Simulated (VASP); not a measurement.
Write the native input for VASP 6.6.1 that does the following.

```
Task                   : single point
Functional             : PBE
Potentials or basis    : VASP PAW PBE potentials, release 64 (In_d, Ga_d, Se)
Cutoff                 : 500 eV
k mesh                 : 4 × 4 × 2
Occupations            : gaussian, width 0.1 eV
Spin                   : no spin polarisation
Dipole correction      : no
Further INCAR settings : ALGO = Normal; EDIFF = 1e-06; NBANDS = 41
```

The structure of InGaSe lies in POSCAR:

```
InGaSe
1.0
    4.3091157399      0.0000000000      0.0000000000
    0.0000000000      4.3091157399      0.0000000000
    0.0000000000      0.0000000000      7.7381574328
In Ga Se
2 2 2
Direct
    0.0000000000      0.5000000000      0.3251780219
    0.5000000000      0.0000000000      0.6748219781
    0.0000000000      0.0000000000      0.0000000000
    0.5000000000      0.5000000000      0.0000000000
    0.0000000000      0.5000000000      0.6939048074
    0.5000000000      0.0000000000      0.3060951926
```

The cell was generated, and may not be a known phase.

One way to write it, as run:

INCAR

```
SYSTEM = InGaSe
PREC = Accurate ; ENCUT = 500
EDIFF = 1E-6 ; ISMEAR = 0
SIGMA = 0.1 ; LREAL = .False.
LASPH = .True. ; NELM = 120
ALGO = Normal ; ISIF = 2
LWAVE = .False. ; LCHARG = .False.
GGA = PE ; NBANDS = 41
GGA_COMPAT = .False.
```

KPOINTS

```
Automatic mesh
0
Gamma
  4 4 2
  0 0 0
```

Potentials or basis: VASP PAW PBE potentials, release 64 (In_d, Ga_d, Se).

Launch:

```bash
$ cat potpaw_PBE.64/In_d/POTCAR potpaw_PBE.64/Ga_d/POTCAR potpaw_PBE.64/Se/POTCAR > POTCAR
$ mpirun -np 1 vasp_std > vasp.out
```

It gave:

```yaml
Pressure: 0.6 GPa
Largest_force: 0.328 eV/Å
Band_gap_on_the_k_mesh: zero (bands 32 and 33 overlap by 1.84 eV)
```

Caveat: the k points lie up to 0.41 Å⁻¹ apart, too coarse for converged energies and pressures of a metal; spin-orbit coupling is left out, which moves the levels of the heavy elements.

It took 62 s on 1 thread of Intel(R) Xeon(R) Processor (Emerald Rapids), with other jobs on the host, peak memory 0.26 GiB.
